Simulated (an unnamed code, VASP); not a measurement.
# Two plane-wave programs on Fe

INCAR

```
SYSTEM = Fe
PREC = Accurate
ENCUT = 600
EDIFF = 1E-6
ISMEAR = 0
SIGMA = 0.1
LREAL = .False.
LASPH = .True.
NELM = 150
ALGO = Normal
ISIF = 3
LWAVE = .False.
LCHARG = .False.
ISPIN = 2
MAGMOM = 2.78 2.78 2.55 2.55 2.55 2.55
LORBIT = 11
LMAXMIX = 4
GGA = PE
IBRION = 2
NSW = 90
EDIFFG = -0.04
```

Contents of KPOINTS:

```
Automatic mesh
0
Gamma
  4 4 4
  0 0 0
```

The input POSCAR:

```
Fe
1.0
    4.2378830805      0.0000000000      0.0000000000
    0.0000000000      4.6062487885      0.0000000000
   -1.9009213773      0.0000000000      4.1905591582
Fe
6
Direct
    0.0000000000      0.0000000000      0.0000000000
    0.0000000000      0.5000000000      0.5000000000
    0.4250000000      0.3600000000      0.2650000000
    0.5750000000      0.8600000000      0.2350000000
    0.5750000000      0.6400000000      0.7350000000
    0.4250000000      0.1400000000      0.7650000000
```

Input for the unnamed code:

```yaml
crystal:
  lattice:
    - [4.2378830805, 0.0, 0.0]
    - [0.0, 4.6062487885, 0.0]
    - [-1.9009213773, 0.0, 4.1905591582]
  atoms:
    - { symbol: Fe, position: [0.0, 0.0, 0.0], spin: 2.78 }
    - { symbol: Fe, position: [0.0, 0.5, 0.5], spin: 2.78 }
    - { symbol: Fe, position: [0.425, 0.36, 0.265], spin: 2.55 }
    - { symbol: Fe, position: [0.575, 0.86, 0.235], spin: 2.55 }
    - { symbol: Fe, position: [0.575, 0.64, 0.735], spin: 2.55 }
    - { symbol: Fe, position: [0.425, 0.14, 0.765], spin: 2.55 }
basis:
  ecutwfc: 420
kpoints:
  mp_grid: { grid: [4, 4, 4] }
hamiltonian:
  xc: pbe
scf:
  occupations: { method: gaussian, width: 0.1 }
  lower_state_search: "off"
output:
  forces: true
  stress: true
  eigenvalues: true
  populations: true
magnetization:
  spin_polarized: true
relax:
  adjacent_minimum: "off"
  f_tol: 0.04
  max_steps: 70
  cell: { stress_tol: 0.4 }
```

Alike in both runs: task relaxation of cell and atoms; functional PBE; k mesh 4 × 4 × 4; occupations gaussian, width 0.1 eV; collinear spin.

|  | VASP | unnamed code |
| --- | --- | --- |
| version | VASP 6.6.1 | unnamed code |
| potentials or method | VASP PAW PBE potentials, release 64 (Fe), cutoff 600 eV | scalar-relativistic, plane waves, PAW |
| valence electrons in the cell | 48 | 96 |

The unnamed code gave:

* gap on the k mesh at the Fermi level, each at its own relaxed structure (eV): none
* net moment per atom (μB): 2.12
* size of the moment on the site where the two differ most (μB): 2.17
* relaxed volume (Å³/atom): 11.30
* relaxed cell length with the largest relative difference (Å): 4.698

**Question.** Which values does VASP return?

**Answer.** gap on the k mesh at the Fermi level, each at its own relaxed structure (eV): none; net moment per atom (μB): 2.14; size of the moment on the site where the two differ most (μB): 2.14; relaxed volume (Å³/atom): 11.30; relaxed cell length with the largest relative difference (Å): 4.710.

Site moments also hang on the region over which each program counts them. A gap of «none» marks a metal or a gap that the smearing closes. VASP's potentials hold 48 valence electrons a cell and the unnamed code's 96, so a difference there can come from the potentials and not from the codes.

The k mesh is coarse, so the values compare programs but aren't converged. Noted on VASP's run: the volume moved by over 15 %.
